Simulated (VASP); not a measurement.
# MgSe (P6_3mc) in VASP: a series of runs, part 2 of 3

VASP 6.6.1.

### Step 3. Electric field gradients, PBEsol (volume scaled by 0.96)

Input file INCAR:

```
SYSTEM = MgSe
PREC     = Accurate       ! precision mode
ENCUT    = 520            ! plane-wave cutoff, eV
EDIFF    = 1E-8           ! SCF threshold, eV
ISMEAR   = -1             ! smearing method
SIGMA    = 0.01           ! smearing width, eV
LREAL    = .FALSE.        ! projectors in reciprocal space
LASPH    = .TRUE.         ! aspherical terms in the spheres
NELM     = 120            ! most SCF steps
ALGO     = Normal         ! electronic algorithm
ISIF     = 2              ! what is computed and relaxed
LWAVE    = .FALSE.        ! write WAVECAR
LCHARG   = .FALSE.        ! write CHGCAR
GGA      = PS             ! functional
LEFG     = .TRUE.       
NBANDS   = 16             ! bands
GGA_COMPAT= .FALSE.
```

Input file KPOINTS:

```
Automatic mesh
0
G
  7 7 4
  0 0 0
```

Input file POSCAR:

```
MgSe
1.0
    4.1644133652      0.0000000000      0.0000000000
   -2.0822066826      3.6064877661      0.0000000000
    0.0000000000      0.0000000000      6.7245887279
Mg Se
2 2
Direct
    0.6666666667      0.3333333333      0.4983122400
    0.3333333333      0.6666666667      0.9983122400
    0.6666666667      0.3333333333      0.8766877600
    0.3333333333      0.6666666667      0.3766877600
```

Potentials or basis: VASP PAW PBE potentials, release 64 (Mg, Se).

Started as:

```console
$ cat potpaw_PBE.64/Mg/POTCAR potpaw_PBE.64/Se/POTCAR > POTCAR
$ mpirun -np 1 vasp_std > vasp.out
```

OUTCAR:

```text
SYSTEM = MgSe
   PREC = Accurate
   ENCUT = 520
   EDIFF = 1E-8
   ISMEAR = -1
   LREAL = .FALSE.
   LASPH = .TRUE.
   NELM = 120
   ISIF = 2
   GGA = PS

 ion  position               nearest neighbor table
   1  0.667  0.333  0.498-   4 2.54   4 2.54   4 2.54   3 2.54
   2  0.333  0.667  0.998-   3 2.54   3 2.54   3 2.54   4 2.54
   3  0.667  0.333  0.877-   2 2.54   2 2.54   2 2.54   1 2.54
   4  0.333  0.667  0.377-   1 2.54   1 2.54   1 2.54   2 2.54

  LATTYP: Found a hexagonal cell.
 ALAT       =     4.1644133652
 C/A-ratio  =     1.6147745524

  Lattice vectors:

 A1 = (   4.1644133652,   0.0000000000,   0.0000000000)
 A2 = (  -2.0822066826,   3.6064877661,   0.0000000000)
 A3 = (   0.0000000000,   0.0000000000,   6.7245887279)

Analysis of symmetry for initial positions (statically):
=====================================================================
 Subroutine PRICEL returns:
 Original cell was already a primitive cell.

 Routine SETGRP: Setting up the symmetry group for a
 hexagonal supercell.

 Subroutine GETGRP returns: Found 12 space group operations
 (whereof  6 operations were pure point group operations)
 out of a pool of 24 trial point group operations.

The static configuration has the point symmetry C_3v.
 The point group associated with its full space group is C_6v.

Analysis of symmetry for dynamics (positions and initial velocities):
=====================================================================
 Subroutine PRICEL returns:
 Original cell was already a primitive cell.

 Routine SETGRP: Setting up the symmetry group for a
 hexagonal supercell.

 Subroutine GETGRP returns: Found 12 space group operations
 (whereof  6 operations were pure point group operations)
 out of a pool of 24 trial point group operations.

The dynamic configuration has the point symmetry C_3v.
 The point group associated with its full space group is C_6v.

 Subroutine INISYM returns: Found 12 space group operations
 (whereof  6 operations are pure point group operations),
 and found     1 'primitive' translations

----------------------------------------------------------------------------------------

                                     Primitive cell

  volume of cell :     100.9960

  direct lattice vectors                    reciprocal lattice vectors
     4.164413365  0.000000000  0.000000000     0.240129860  0.138639040  0.000000000
    -2.082206683  3.606487766  0.000000000     0.000000000  0.277278079  0.000000000
     0.000000000  0.000000000  6.724588728     0.000000000  0.000000000  0.148707979

  length of vectors
     4.164413365  4.164413365  6.724588728     0.277278079  0.277278079  0.148707979

  position of ions in fractional coordinates (direct lattice)
     0.666666667  0.333333333  0.498312240
     0.333333333  0.666666667  0.998312240
     0.666666667  0.333333333  0.876687760
     0.333333333  0.666666667  0.376687760

  ion indices of the primitive-cell ions
   primitive index   ion index
                 1           1
[... 89 lines left out ...]
   ISMEAR =    -1;   SIGMA  =   0.01  broadening in eV -4-tet -1-fermi 0-gaus
   EFERMI_NEDOS =   21; number of points for ismear=-14 and -15
   IALGO  =     38    algorithm
   IMIX   =      4    mixing-type and parameters
     AMIX     =   0.40;   BMIX     =  1.00
     AMIX_MAG =   1.60;   BMIX_MAG =  1.00
  volume/ion in A,a.u.               =      25.25       170.39
  Fermi-wavevector in a.u.,A,eV,Ry     =   0.885823  1.673962 10.676245  0.784682
  Thomas-Fermi vector in A             =   2.006907
   LORBIT       =      0    0 simple, 1 ext, 2 COOP (PROOUT), +10 PAW based schemes
   GGA     = PS    functional components
   LHFCALC =     F    Hartree Fock is set to
   AEXX    =    0.0000 exact exchange contribution
   IVDW    =     0    specifies the selected vdW correction
   LEPSILON=     F    determine dielectric tensor
   LRPA    =     F    only Hartree local field effects (RPA)
 non-spin polarized calculation
  energy-cutoff  :      520.00
  volume of cell :      101.00
 maximum number of plane-waves:      2762
 NGX is ok and might be reduce to    32
   NGX = 15   NGY = 15   NGZ = 25

 number of electron      16.0000001 magnetization

 Free energy of the ion-electron system (eV)
  ---------------------------------------------------
  ext. energy  EPLUGINS =         0.00000000
  ---------------------------------------------------
  free energy    TOTEN  =       -16.01426400 eV

  energy without entropy =      -16.01426400  energy(sigma->0) =      -16.01426400

 E-fermi :   1.1098     XC(G=0):  -8.4989

 val. band max:        0.8859905110   @ k =   0.0000   0.0000   0.0000
 cond. band min:       3.5810271247   @ k =   0.0000   0.0000   0.0000
 fundamental gap:      2.6950366137
 Fermi energy:         1.1097608777

 k-point     1 :       0.0000    0.0000    0.0000
  band No.  band energies     occupation
      1     -10.9438      2.00000
      2     -10.3010      2.00000
      3      -2.5614      2.00000
      4       0.3586      2.00000
      5       0.3586      2.00000
      6       0.8219      2.00000
[... 433 lines left out ...]
      3      -2.1461      2.00000
      4      -2.1461      2.00000
      5      -1.0632      2.00000
      6      -1.0632      2.00000
[... 8 lines left out ...]
     15       9.3039      0.00000
     16       9.3039      0.00000

------------------------ aborting loop because EDIFF is reached ----------------------------------------

  FORCE on cell =-STRESS in cart. coord.  units (eV):
  Direction    XX          YY          ZZ          XY          YZ          ZX
  --------------------------------------------------------------------------------------
  -------------------------------------------------------------------------------------
  Total        1.1732729      1.1732729      1.1047811      0.0000000      0.0000000      0.0000000
  in kB       18.6125388     18.6125388     17.5260000      0.0000000      0.0000000      0.0000000
  external PRESSURE =      18.2503592 kB  Pullay stress =       0.0000000 kB

 VOLUME and BASIS-vectors are now :
 -----------------------------------------------------------------------------
  energy-cutoff  :      520.00
  volume of cell :      101.00
      direct lattice vectors                 reciprocal lattice vectors
     4.164413365  0.000000000  0.000000000     0.240129860  0.138639040  0.000000000
    -2.082206683  3.606487766  0.000000000     0.000000000  0.277278079  0.000000000
     0.000000000  0.000000000  6.724588728     0.000000000  0.000000000  0.148707979

 POSITION                                       TOTAL-FORCE (eV/Angst)
 -----------------------------------------------------------------------------------
      2.08221      1.20216      3.35094        -0.000000     -0.000000     -0.016758
     -0.00000      2.40433      6.71324         0.000000      0.000000     -0.016758
      2.08221      1.20216      5.89536        -0.000000      0.000000      0.016758
     -0.00000      2.40433      2.53307         0.000000      0.000000      0.016758
 -----------------------------------------------------------------------------------
    total drift:                               -0.000000     -0.000000      0.001068

  FREE ENERGIE OF THE ION-ELECTRON SYSTEM (eV)
  ---------------------------------------------------
  free  energy   TOTEN  =       -16.0142639970 eV

  energy  without entropy=      -16.0142639970  energy(sigma->0) =      -16.01426400

 Electric field gradients (V/A^2)
---------------------------------------------------------------------
 ion       V_xx      V_yy      V_zz      V_xy      V_xz      V_yz
---------------------------------------------------------------------
   1      -0.421    -0.421     0.841     0.000    -0.000     0.000
   2      -0.421    -0.421     0.841     0.000     0.000    -0.000
   3       0.193     0.193    -0.387     0.000     0.000    -0.000
   4       0.193     0.193    -0.387     0.000    -0.000     0.000
---------------------------------------------------------------------

 Electric field gradients after diagonalization (V/A^2)
 (convention: |V_zz| > |V_xx| > |V_yy|)
----------------------------------------------------------------------
 ion       V_xx      V_yy      V_zz     asymmetry (V_yy - V_xx)/ V_zz
----------------------------------------------------------------------
   1      -0.421    -0.421     0.841       0.000
   2      -0.421    -0.421     0.841       0.000
   3       0.193     0.193    -0.387       0.000
   4       0.193     0.193    -0.387       0.000
----------------------------------------------------------------------

           NMR quadrupolar parameters

 Cq : quadrupolar parameter    Cq=e*Q*V_zz/h
 eta: asymmetry parameters     (V_yy - V_xx)/ V_zz
 Q  : nuclear electric quadrupole moment in mb (millibarn)
----------------------------------------------------------------------
 ion       Cq(MHz)       eta       Q (mb)
----------------------------------------------------------------------
   1       0.002       0.000       1.000
   2       0.002       0.000       1.000
   3      -0.001       0.000       1.000
   4      -0.001       0.000       1.000
----------------------------------------------------------------------
```

It took 30 s on 1 thread of Intel Xeon Platinum 8488C (Sapphire Rapids), shared host; peak memory 0.23 GiB.

Results:

- Free energy: -16.0143 eV
- Pressure: 1.8 GPa
- Largest force: 0.017 eV/Å
- Band gap on the k mesh: 2.69 eV, direct

Forces in eV/Å, atoms in the order of the input:
```
Mg   0.000  0.000 -0.017
Mg   0.000  0.000 -0.017
Se   0.000  0.000  0.017
Se   0.000  0.000  0.017
```

Stress tensor (GPa, compression positive):
```
1.86 0.00 0.00
0.00 1.86 0.00
0.00 0.00 1.75
```

Levels at points of the mesh, in eV from the valence-band top:
| k point | band 5 | band 6 | band 7 | band 8 | band 9 | band 10 | band 11 | band 12 |
| --- | --- | --- | --- | --- | --- | --- | --- | --- |
| (0.00, 0.00, 0.00) | -0.53 | -0.06 | -0.06 | 0.00 | 2.69 | 3.95 | 6.81 | 6.81 |
| (0.00, 0.00, 0.50) | -0.31 | -0.31 | -0.31 | -0.31 | 4.23 | 4.23 | 6.99 | 6.99 |

Electric field gradients, principal values (V/Å²):
```csv
atom,least,middle,greatest (by size)
1 Mg,-0.421,-0.421,0.841
2 Mg,-0.421,-0.421,0.841
3 Se,0.193,0.193,-0.387
4 Se,0.193,0.193,-0.387
```

Caveat: without QUAD_EFG the Cq values of the log hold for a quadrupole moment of 1 mb, not for the nuclei; the PAW data sets were made with another functional, which shifts forces and pressure a little.

### Step 4. Electric field gradients, PBEsol (volume scaled by 0.98)

Input file INCAR:

```
SYSTEM = MgSe
ALGO = Normal
EDIFF = 1E-8
ENCUT = 520
GGA = PS
GGA_COMPAT = .False.
ISIF = 2
ISMEAR = -1
LASPH = .True.
LCHARG = .False.
LEFG = .True.
LREAL = .False.
LWAVE = .False.
NBANDS = 16
NELM = 120
PREC = Accurate
SIGMA = 0.01
```

Input file KPOINTS:

```
k-points
0
Gamma
  7 7 4
  0 0 0
```

Input file POSCAR:

```
MgSe
1.0
    4.1931343649      0.0000000000      0.0000000000
   -2.0965671825      3.6313608815      0.0000000000
    0.0000000000      0.0000000000      6.7709666674
Mg Se
2 2
Direct
    0.6666666667      0.3333333333      0.4983122400
    0.3333333333      0.6666666667      0.9983122400
    0.6666666667      0.3333333333      0.8766877600
    0.3333333333      0.6666666667      0.3766877600
```

Potentials or basis: VASP PAW PBE potentials, release 64 (Mg, Se).

Started as:

```console
$ cat potpaw_PBE.64/Mg/POTCAR potpaw_PBE.64/Se/POTCAR > POTCAR
$ mpirun -np 1 vasp_std > vasp.out
```

OUTCAR:

```text
SYSTEM = MgSe
   EDIFF = 1E-8
   ENCUT = 520
   GGA = PS
   ISIF = 2
   ISMEAR = -1
   LASPH = .True.
   LREAL = .False.
   NELM = 120
   PREC = Accurate

 ion  position               nearest neighbor table
   1  0.667  0.333  0.498-   4 2.56   4 2.56   4 2.56   3 2.56
   2  0.333  0.667  0.998-   3 2.56   3 2.56   3 2.56   4 2.56
   3  0.667  0.333  0.877-   2 2.56   2 2.56   2 2.56   1 2.56
   4  0.333  0.667  0.377-   1 2.56   1 2.56   1 2.56   2 2.56

  LATTYP: Found a hexagonal cell.
 ALAT       =     4.1931343649
 C/A-ratio  =     1.6147745524

  Lattice vectors:

[... 682 lines left out ...]
 ion       V_xx      V_yy      V_zz      V_xy      V_xz      V_yz
---------------------------------------------------------------------
   1      -0.409    -0.409     0.818     0.000    -0.000     0.000
   2      -0.409    -0.409     0.818     0.000     0.000    -0.000
   3       0.276     0.276    -0.552    -0.000     0.000    -0.000
   4       0.276     0.276    -0.552    -0.000    -0.000     0.000
---------------------------------------------------------------------

 Electric field gradients after diagonalization (V/A^2)
 (convention: |V_zz| > |V_xx| > |V_yy|)
----------------------------------------------------------------------
 ion       V_xx      V_yy      V_zz     asymmetry (V_yy - V_xx)/ V_zz
----------------------------------------------------------------------
   1      -0.409    -0.409     0.818       0.000
   2      -0.409    -0.409     0.818       0.000
   3       0.276     0.276    -0.552       0.000
   4       0.276     0.276    -0.552       0.000
----------------------------------------------------------------------

           NMR quadrupolar parameters

 Cq : quadrupolar parameter    Cq=e*Q*V_zz/h
 eta: asymmetry parameters     (V_yy - V_xx)/ V_zz
 Q  : nuclear electric quadrupole moment in mb (millibarn)
----------------------------------------------------------------------
 ion       Cq(MHz)       eta       Q (mb)
----------------------------------------------------------------------
   1       0.002       0.000       1.000
   2       0.002       0.000       1.000
   3      -0.001       0.000       1.000
   4      -0.001       0.000       1.000
----------------------------------------------------------------------
```

It took 27 s on 1 thread of Intel Xeon Platinum 8488C (Sapphire Rapids), shared host; peak memory 0.22 GiB.

Results:

```
Free energy            : -16.0310 eV
Pressure               : 0.7 GPa
Largest force          : 0.014 eV/Å
Band gap on the k mesh : 2.61 eV, direct
```

Forces on the atoms (eV/Å):
```
Mg   0.000  0.000 -0.014
Mg   0.000  0.000 -0.014
Se   0.000  0.000  0.014
Se   0.000  0.000  0.014
```

Levels at points of the mesh, in eV from the valence-band top:
```
           k point  band 5  band 6  band 7  band 8  band 9  band 10  band 11  band 12
(0.00, 0.00, 0.00)   -0.52   -0.06   -0.06    0.00    2.61     3.89     6.77     6.77
(0.00, 0.00, 0.50)   -0.30   -0.30   -0.30   -0.30    4.15     4.15     6.95     6.95
```

Electric field gradients, principal values (V/Å²):
```tsv
atom	least	middle	greatest (by size)
1 Mg	-0.409	-0.409	0.818
2 Mg	-0.409	-0.409	0.818
3 Se	0.276	0.276	-0.552
4 Se	0.276	0.276	-0.552
```

Caveat: without QUAD_EFG the Cq values of the log hold for a quadrupole moment of 1 mb, not for the nuclei; the PAW data sets were made with another functional, which shifts forces and pressure a little.

[end of part 2 of 3]
